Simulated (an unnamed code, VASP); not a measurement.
# GaP: VASP beside the unnamed code

Contents of INCAR:

```
SYSTEM = GaP
  PREC = Accurate
  ENCUT = 450
  EDIFF = 1E-7
  ISMEAR = 0
  SIGMA = 0.02
  LREAL = .False.
  LASPH = .True.
  NELM = 120
  ALGO = Normal
  ISIF = 2
  LWAVE = .False.
  LCHARG = .False.
  GGA = PS
  IBRION = 2
  NSW = 60
  EDIFFG = -0.002
  GGA_COMPAT = .False.
  NELMIN = 4
```

Contents of KPOINTS:

```
Automatic mesh
0
Gamma
  8 8 8
  0 0 0
```

The input POSCAR:

```
GaP
1.0
    0.0143641876      2.7322673286      2.7078851950
    2.7322673286      0.0143641876      2.7078851950
    2.7466315162      2.7466315162      0.0000000000
Ga P
1 1
Direct
    0.0007468819      0.0007468819     -0.0007468819
    0.2492531181      0.2492531181      0.2507468819
```

Input for the unnamed code:

```yaml
crystal:
  lattice:
    - [0.0143641876, 2.7322673286, 2.707885195]
    - [2.7322673286, 0.0143641876, 2.707885195]
    - [2.7466315162, 2.7466315162, 0.0]
  atoms:
    - { symbol: Ga, position: [0.0007468819, 0.0007468819, -0.0007468819] }
    - { symbol: P, position: [0.2492531181, 0.2492531181, 0.2507468819] }
basis:
  ecutwfc: 600.0
kpoints:
  mp_grid: { grid: [8, 8, 8] }
hamiltonian:
  xc: pbesol
  pseudopotentials: { kind: paw, paw: { folder: soft_1 } }
scf:
  occupations: { method: gaussian, width: 0.02 }
output:
  forces: true
  stress: true
  eigenvalues: true
  write_density: true
  write_potential: true
  elf: true
  volumetric_format: npy
relax:
  adjacent_minimum: "off"
  f_tol: 0.002
  max_steps: 40
```

Change from the starting cell: strained cell.

Alike in both runs: task relaxation of the atoms; functional PBEsol; k mesh 8 × 8 × 8; occupations gaussian, width 0.02 eV; no spin polarisation.

```csv
,VASP,unnamed code
version,VASP 6.6.1,unnamed code
potentials or method,"VASP PAW PBE potentials, release 64 (Ga_d, P), cutoff 450 eV","scalar-relativistic, plane waves, PAW"
valence electrons in the cell,18,18
```

```tsv
	VASP	unnamed code	unnamed code less VASP
gap on the k mesh at the Fermi level, each at its own relaxed structure (eV)	1.41	1.41	-0.002
```

VASP's potentials were made for PBE, not for PBEsol, and the unnamed code warns of the same on its side. The unnamed code's warnings: stress scf threshold loose.

Noted on VASP's run: the relaxation stopped at its first step, so nothing moved.

Run times:

- unnamed code: 6.2 s of wall time on 3 threads of an Intel Xeon at 2.3 GHz, started by `dft run input.yaml --threads 3 --pin off --max-ram 6144MiB --backend cpu --events-out ev --progress --plain --runs-dir out`.

Each time is that of a single run on a shared host, so it is rough. The unnamed code's time covers its whole relaxation, of 2 steps. The unnamed code was a development build.
